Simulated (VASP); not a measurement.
Set up this calculation in VASP 6.6.1, as the native input.

```yaml
Task: single point
Functional: PBE
Potentials_or_basis: VASP PAW PBE potentials, release 64 (Al, As)
Cutoff: 500 eV
k_mesh: 9 × 9 × 9
Occupations: gaussian, width 0.01 eV
Spin: no spin polarisation
Dipole_correction: no
Further_INCAR_settings: ALGO = Normal; EDIFF = 1e-06; NBANDS = 11
```

The structure of AlAs lies in POSCAR:

```
AlAs
1.0
   -0.0228210478      2.8469765911      2.8469765911
    2.8469765911     -0.0228210478      2.8469765911
    2.8469765911      2.8469765911     -0.0228210478
Al As
1 1
Direct
   -0.0005911967     -0.0005911967     -0.0005911967
    0.2505911967      0.2505911967      0.2505911967
```

One way to write it, as run:

INCAR

```
ALGO = Normal ; EDIFF = 1E-6
ENCUT = 500 ; GGA = PE
GGA_COMPAT = F ; ISIF = 2
ISMEAR = 0 ; LASPH = T
LCHARG = T ; LELF = T
LREAL = F ; LVHAR = T
LWAVE = F ; NBANDS = 11
NELM = 120 ; PREC = Accurate
SIGMA = 0.01
```

KPOINTS

```
k-points
0
Gamma
  9 9 9
```

Potentials or basis: VASP PAW PBE potentials, release 64 (Al, As).

Run with:

```bash
$ cat potpaw_PBE.64/Al/POTCAR potpaw_PBE.64/As/POTCAR > POTCAR
$ mpirun -np 1 vasp_std > vasp.out
```

It gave:

| Item | Value |
| --- | --- |
| Pressure | 0.6 GPa |
| Band gap on the k mesh | 1.48 eV (least direct gap 1.76 eV) |

It took 18 s on 1 thread of Intel(R) Xeon(R) 6975P-C (Granite Rapids) (shared host), peak memory 0.19 GiB.
